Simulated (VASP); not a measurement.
# Ga3B2As (P3m1) in VASP: single point with PBE

Aim: the single point of Ga3B2As with PBE.

All numbers are computed with VASP 6.6.1; they aren't measurements. Logs are shortened: lines on timing, memory, paths and dates and some standing lists are left out, and cuts for length are marked.

## Step 1: The cell of the first run

It takes space group P3m1 (No. 156, trigonal). The conventional cell has a = 3.680 Å, b = 3.680 Å, c = 8.898 Å, α = 90.00°, β = 90.00°, γ = 120.00°. Within 2.8 Å of Ga (site symmetry 3m) lie 1 B at 2.10 Å and 3 As at 2.48 Å. Ga (site symmetry 3m) has 3 B at 2.14 Å and 1 As at 2.58 Å within 2.8 Å. Ga (site symmetry 3m) has 4 B at 2.15 to 2.36 Å within 2.8 Å. B (site symmetry 3m) has 4 Ga at 2.14 to 2.36 Å within 2.8 Å. Within 2.8 Å of B (site symmetry 3m) lie 4 Ga at 2.10 to 2.15 Å. Within 3.3 Å of As (site symmetry 3m) lie 4 Ga at 2.48 to 2.58 Å.

## Step 2: Single point, PBE

Contents of INCAR:

```
SYSTEM = Ga3B2As
PREC = Accurate
ENCUT = 500
EDIFF = 1E-6
ISMEAR = 0
SIGMA = 0.2
LREAL = .False.
LASPH = .True.
NELM = 120
ALGO = Normal
ISIF = 2
LWAVE = .False.
LCHARG = .True.
GGA = PE
LELF = .True.
LVHAR = .True.
NBANDS = 34
GGA_COMPAT = .False.
```

Contents of KPOINTS:

```
regular mesh
0
Gamma
  5 5 2
  0 0 0
```

Contents of POSCAR:

```
Ga3B2As
1.0
    3.6798024044      0.0000000000      0.0000000000
   -1.8399012022      3.1868023631      0.0000000000
    0.0000000000      0.0000000000      8.8977477632
Ga B As
3 2 1
Direct
    0.3333333333      0.6666666667      0.3793965295
    0.0000000000      0.0000000000     -0.0546564468
    0.6666666667      0.3333333333      0.6543600617
    0.6666666667      0.3333333333      0.9197920889
    0.3333333333      0.6666666667      0.6154798913
    0.0000000000      0.0000000000      0.2356278754
```

Potentials or basis: VASP PAW PBE potentials, release 64 (Ga_d, B, As).

Command:

```console
> cat potpaw_PBE.64/Ga_d/POTCAR potpaw_PBE.64/B/POTCAR potpaw_PBE.64/As/POTCAR > POTCAR
> mpirun -np 1 vasp_std > vasp.out
```

OUTCAR:

```text
SYSTEM = Ga3B2As
   PREC = Accurate
   ENCUT = 500
   EDIFF = 1E-6
   ISMEAR = 0
   LREAL = .False.
   LASPH = .True.
   NELM = 120
   ISIF = 2
   GGA = PE

 ion  position               nearest neighbor table
   1  0.333  0.667  0.379-   5 2.10   6 2.48   6 2.48   6 2.48
   2  0.000  0.000  0.945-   4 2.14   4 2.14   4 2.14   6 2.58
   3  0.667  0.333  0.654-   5 2.15   5 2.15   5 2.15   4 2.36
   4  0.667  0.333  0.920-   2 2.14   2 2.14   2 2.14   3 2.36
   5  0.333  0.667  0.615-   1 2.10   3 2.15   3 2.15   3 2.15
   6  0.000  0.000  0.236-   1 2.48   1 2.48   1 2.48   2 2.58

  LATTYP: Found a hexagonal cell.
 ALAT       =     3.6798024044
 C/A-ratio  =     2.4179960730

  Lattice vectors:

 A1 = (   3.6798024044,   0.0000000000,   0.0000000000)
 A2 = (  -1.8399012022,   3.1868023631,   0.0000000000)
 A3 = (   0.0000000000,   0.0000000000,   8.8977477632)

Analysis of symmetry for initial positions (statically):
=====================================================================
 Subroutine PRICEL returns:
 Original cell was already a primitive cell.

 Routine SETGRP: Setting up the symmetry group for a
 hexagonal supercell.

 Subroutine GETGRP returns: Found  6 space group operations
 (whereof  6 operations were pure point group operations)
 out of a pool of 24 trial point group operations.

The static configuration has the point symmetry C_3v.

Analysis of symmetry for dynamics (positions and initial velocities):
=====================================================================
 Subroutine PRICEL returns:
 Original cell was already a primitive cell.

 Routine SETGRP: Setting up the symmetry group for a
 hexagonal supercell.

 Subroutine GETGRP returns: Found  6 space group operations
 (whereof  6 operations were pure point group operations)
 out of a pool of 24 trial point group operations.

The dynamic configuration has the point symmetry C_3v.

 Subroutine INISYM returns: Found  6 space group operations
 (whereof  6 operations are pure point group operations),
 and found     1 'primitive' translations

----------------------------------------------------------------------------------------

                                     Primitive cell

  volume of cell :     104.3421

  direct lattice vectors                    reciprocal lattice vectors
     3.679802404  0.000000000  0.000000000     0.271753722  0.156897085  0.000000000
    -1.839901202  3.186802363  0.000000000     0.000000000  0.313794169  0.000000000
     0.000000000  0.000000000  8.897747763     0.000000000  0.000000000  0.112387992

  length of vectors
     3.679802404  3.679802404  8.897747763     0.313794169  0.313794169  0.112387992

  position of ions in fractional coordinates (direct lattice)
     0.333333333  0.666666667  0.379396529
     0.000000000  0.000000000  0.945343553
     0.666666667  0.333333333  0.654360062
     0.666666667  0.333333333  0.919792089
     0.333333333  0.666666667  0.615479891
     0.000000000  0.000000000  0.235627875

  ion indices of the primitive-cell ions
   primitive index   ion index
                 1           1
                 2           2
                 3           3
                 4           4
                 5           5
                 6           6

----------------------------------------------------------------------------------------

 KPOINTS: regular mesh

Automatic generation of k-mesh.
 Grid dimensions read from file:
 generate k-points for:    5    5    2

 Generating k-lattice:

  Cartesian coordinates                     Fractional coordinates (reciprocal lattice)
     0.054350744  0.031379417  0.000000000     0.200000000 -0.000000000  0.000000000
     0.000000000  0.062758834  0.000000000     0.000000000  0.200000000  0.000000000
     0.000000000  0.000000000  0.056193996     0.000000000  0.000000000  0.500000000

  Length of vectors
     0.062758834  0.062758834  0.056193996

  Shift w.r.t. Gamma in fractional coordinates (k-lattice)
     0.000000000  0.000000000  0.000000000

 Subroutine IBZKPT returns following result:
 ===========================================

 Found     10 irreducible k-points:

 Following reciprocal coordinates:
            Coordinates               Weight
  0.000000  0.000000  0.000000      1.000000
  0.200000 -0.000000  0.000000      6.000000
  0.400000  0.000000  0.000000      6.000000
  0.200000  0.200000  0.000000      6.000000
  0.400000  0.200000  0.000000      6.000000
  0.000000  0.000000  0.500000      1.000000
  0.200000 -0.000000  0.500000      6.000000
  0.400000  0.000000  0.500000      6.000000
  0.200000  0.200000  0.500000      6.000000
  0.400000  0.200000  0.500000      6.000000
   k-points           NKPTS =     10   k-points in BZ     NKDIM =     10   number of bands    NBANDS=     34
   number of dos      NEDOS =    301   number of ions     NIONS =      6
   total plane-waves  NPLWV =  54880
   dimension x,y,z NGX =    28 NGY =   28 NGZ =   70
   dimension x,y,z NGXF=    56 NGYF=   56 NGZF=  140
   ions per type =               3   2   1
   NGX,Y,Z   is equivalent  to a cutoff of  12.65, 12.65, 13.08 a.u.
   NGXF,Y,Z  is equivalent  to a cutoff of  25.30, 25.30, 26.16 a.u.
 SYSTEM =  Ga3B2As
   PREC   = accura    normal or accurate (medium, high low for compatibility)
   ISTART =      0    job   : 0-new  1-cont  2-samecut
   ICHARG =      2    charge: 1-file 2-atom 10-const
   ISPIN  =      1    spin polarized calculation?
   LNONCOLLINEAR =      F non collinear calculations
   LSORBIT =      F    spin-orbit coupling
   LASPH  =      T    aspherical Exc in radial PAW
   ENCUT  =  500.0 eV  36.75 Ry    6.06 a.u.   6.71  6.71 16.22*2*pi/ulx,y,z
   NELM   =    120;   NELMIN=  2; NELMDL= -5     # of ELM steps
   EDIFF  = 0.1E-05   stopping-criterion for ELM
   LREAL  =      F    real-space projection
   EDIFFG = 0.1E-04   stopping-criterion for IOM
   NSW    =      0    number of steps for IOM
   IBRION =     -1    ionic relax: 0-MD 1-quasi-New 2-CG
   NFREE  =      0    steps in history (QN), initial steepest desc. (CG)
   ISIF   =      2    stress and relaxation
   ISYM   =      2    0-nonsym 1-usesym 2-fastsym
   POTIM  = 0.5000    time-step for ionic-motion
   TEBEG  =    0.0;   TEEND  =   0.0 temperature during run
   PSTRESS=    0.0 pullay stress
   NELECT =      50.0000    total number of electrons
   NUPDOWN=      -1.0000    fix difference up-down
   EMIN   =  10.00;   EMAX   =-10.00  energy-range for DOS
   EFERMI =   0.00;   METHOD = LEGACY
   ISMEAR =     0;   SIGMA  =   0.20  broadening in eV -4-tet -1-fermi 0-gaus
   EFERMI_NEDOS =   21; number of points for ismear=-14 and -15
   IALGO  =     38    algorithm
   IMIX   =      4    mixing-type and parameters
     AMIX     =   0.40;   BMIX     =  1.00
     AMIX_MAG =   1.60;   BMIX_MAG =  1.00
  volume/ion in A,a.u.               =      17.39       117.36
  Fermi-wavevector in a.u.,A,eV,Ry     =   1.281086  2.420901 22.329625  1.641181
  Thomas-Fermi vector in A             =   2.413476
   LORBIT       =      0    0 simple, 1 ext, 2 COOP (PROOUT), +10 PAW based schemes
   GGA     = PE    functional components
   LHFCALC =     F    Hartree Fock is set to
   AEXX    =    0.0000 exact exchange contribution
   IVDW    =     0    specifies the selected vdW correction
   LEPSILON=     F    determine dielectric tensor
   LRPA    =     F    only Hartree local field effects (RPA)
 non-spin polarized calculation
 Gauss-broadening in eV      SIGMA  =   0.20
  energy-cutoff  :      500.00
  volume of cell :      104.34
 maximum number of plane-waves:      2676
 NGX is ok and might be reduce to    28

 number of electron      49.9999997 magnetization

 Free energy of the ion-electron system (eV)
  ---------------------------------------------------
  ext. energy  EPLUGINS =         0.00000000
  ---------------------------------------------------
  free energy    TOTEN  =       -23.47091752 eV

  energy without entropy =      -23.41269222  energy(sigma->0) =      -23.44180487

 E-fermi :   3.6752     XC(G=0): -10.1994

 val. band max:        3.6073953808   @ k =   0.0000   0.0000   0.5000
 cond. band min:       3.7421872389   @ k =   0.2000  -0.0000   0.5000
 fundamental gap:      0.1347918581
 Fermi energy:         3.6752110494

 k-point     1 :       0.0000    0.0000    0.0000
  band No.  band energies     occupation
      1     -10.7706      2.00000
      2     -10.7670      2.00000
      3     -10.7670      2.00000
      4     -10.6836      2.00000
      5     -10.6836      2.00000
      6     -10.5248      2.00000
[... 26 lines left out ...]
     33      10.0286      0.00000
     34      10.7349      0.00000

 k-point     2 :       0.2000   -0.0000    0.0000
  band No.  band energies     occupation
      1     -10.8059      2.00000
      2     -10.7575      2.00000
      3     -10.7524      2.00000
      4     -10.6977      2.00000
      5     -10.6832      2.00000
      6     -10.5110      2.00000
[... 26 lines left out ...]
     33      10.3665      0.00000
     34      11.0093      0.00000

 k-point     3 :       0.4000    0.0000    0.0000
  band No.  band energies     occupation
      1     -10.8574      2.00000
      2     -10.7473      2.00000
      3     -10.7341      2.00000
      4     -10.7117      2.00000
      5     -10.6770      2.00000
      6     -10.4973      2.00000
[... 26 lines left out ...]
     33      10.5059      0.00000
     34      11.1733      0.00000

 k-point     4 :       0.2000    0.2000    0.0000
  band No.  band energies     occupation
      1     -10.8408      2.00000
      2     -10.7551      2.00000
      3     -10.7369      2.00000
      4     -10.7057      2.00000
      5     -10.6836      2.00000
      6     -10.4952      2.00000
[... 26 lines left out ...]
     33      10.7796      0.00000
     34      11.1777      0.00000

 k-point     5 :       0.4000    0.2000    0.0000
  band No.  band energies     occupation
      1     -10.8594      2.00000
      2     -10.7469      2.00000
      3     -10.7385      2.00000
      4     -10.7064      2.00000
      5     -10.6843      2.00000
      6     -10.4862      2.00000
[... 26 lines left out ...]
     33      10.9737      0.00000
     34      12.2311      0.00000

 k-point     6 :       0.0000    0.0000    0.5000
  band No.  band energies     occupation
      1     -10.7707      2.00000
      2     -10.7669      2.00000
      3     -10.7669      2.00000
      4     -10.6835      2.00000
      5     -10.6835      2.00000
      6     -10.5251      2.00000
[... 26 lines left out ...]
     33       9.7826      0.00000
     34      10.5685      0.00000

 k-point     7 :       0.2000   -0.0000    0.5000
  band No.  band energies     occupation
      1     -10.8060      2.00000
      2     -10.7574      2.00000
      3     -10.7523      2.00000
      4     -10.6979      2.00000
      5     -10.6832      2.00000
      6     -10.5121      2.00000
[... 26 lines left out ...]
     33      10.3616      0.00000
     34      10.9392      0.00000

 k-point     8 :       0.4000    0.0000    0.5000
  band No.  band energies     occupation
      1     -10.8574      2.00000
      2     -10.7476      2.00000
      3     -10.7342      2.00000
      4     -10.7116      2.00000
      5     -10.6771      2.00000
      6     -10.4983      2.00000
[... 26 lines left out ...]
     33      10.2581      0.00000
     34      10.4935      0.00000

 k-point     9 :       0.2000    0.2000    0.5000
  band No.  band energies     occupation
      1     -10.8408      2.00000
      2     -10.7552      2.00000
      3     -10.7368      2.00000
      4     -10.7058      2.00000
      5     -10.6836      2.00000
      6     -10.4961      2.00000
[... 26 lines left out ...]
     33      10.6715      0.00000
     34      11.0898      0.00000

 k-point    10 :       0.4000    0.2000    0.5000
  band No.  band energies     occupation
      1     -10.8591      2.00000
      2     -10.7469      2.00000
      3     -10.7385      2.00000
      4     -10.7063      2.00000
      5     -10.6843      2.00000
      6     -10.4867      2.00000
[... 26 lines left out ...]
     33      10.5168      0.00000
     34      11.4461      0.00000

------------------------ aborting loop because EDIFF is reached ----------------------------------------

  FORCE on cell =-STRESS in cart. coord.  units (eV):
  Direction    XX          YY          ZZ          XY          YZ          ZX
  --------------------------------------------------------------------------------------
  -------------------------------------------------------------------------------------
  Total        0.0660916      0.0660916      0.1948972      0.0000000      0.0000000     -0.0000000
  in kB        1.0148384      1.0148384      2.9926533      0.0000000      0.0000000     -0.0000000
  external PRESSURE =       1.6741100 kB  Pullay stress =       0.0000000 kB

 VOLUME and BASIS-vectors are now :
 -----------------------------------------------------------------------------
  energy-cutoff  :      500.00
  volume of cell :      104.34
      direct lattice vectors                 reciprocal lattice vectors
     3.679802404  0.000000000  0.000000000     0.271753722  0.156897085  0.000000000
    -1.839901202  3.186802363  0.000000000     0.000000000  0.313794169  0.000000000
     0.000000000  0.000000000  8.897747763     0.000000000  0.000000000  0.112387992

 POSITION                                       TOTAL-FORCE (eV/Angst)
 -----------------------------------------------------------------------------------
     -0.00000      2.12453      3.37577        -0.000000     -0.000000      0.028241
      0.00000      0.00000      8.41143         0.000000     -0.000000     -0.004120
      1.83990      1.06227      5.82233        -0.000000      0.000000     -0.015254
      1.83990      1.06227      8.18408         0.000000     -0.000000      0.002961
     -0.00000      2.12453      5.47638         0.000000     -0.000000     -0.000638
      0.00000      0.00000      2.09656         0.000000     -0.000000     -0.011189
 -----------------------------------------------------------------------------------
    total drift:                               -0.000000      0.000001     -0.000845

  FREE ENERGIE OF THE ION-ELECTRON SYSTEM (eV)
  ---------------------------------------------------
  free  energy   TOTEN  =       -23.4709175210 eV

  energy  without entropy=      -23.4126922248  energy(sigma->0) =      -23.44180487
```

Run time: 62 s. Hardware: 1 thread of Intel Xeon (Emerald Rapids), shared host; peak memory 0.23 GiB.

What came out:

```
Free energy            : -23.4709 eV
Pressure               : 0.2 GPa
Largest force          : 0.028 eV/Å
Band gap on the k mesh : zero (bands 25 and 26 overlap by 2.86 eV)
```

Forces on the atoms (eV/Å):
```
Ga   0.000  0.000  0.028
Ga   0.000  0.000 -0.004
Ga   0.000  0.000 -0.015
B    0.000  0.000  0.003
B    0.000  0.000 -0.001
As   0.000  0.000 -0.011
```

Levels at points of the mesh, in eV from the Fermi level:
```
           k point  band 22  band 23  band 24  band 25  band 26  band 27  band 28  band 29
(0.00, 0.00, 0.00)     0.65     0.84     0.84     1.77     1.77     2.20     3.86     4.27
(0.00, 0.00, 0.50)     0.50     0.50     1.28     1.28     1.43     1.43     3.96     4.61
```

Caveat: the k points lie up to 0.39 Å⁻¹ apart, too coarse for converged energies and pressures of a metal.

The gap in the log of VASP goes by the Fermi energy; the results here count the filled bands.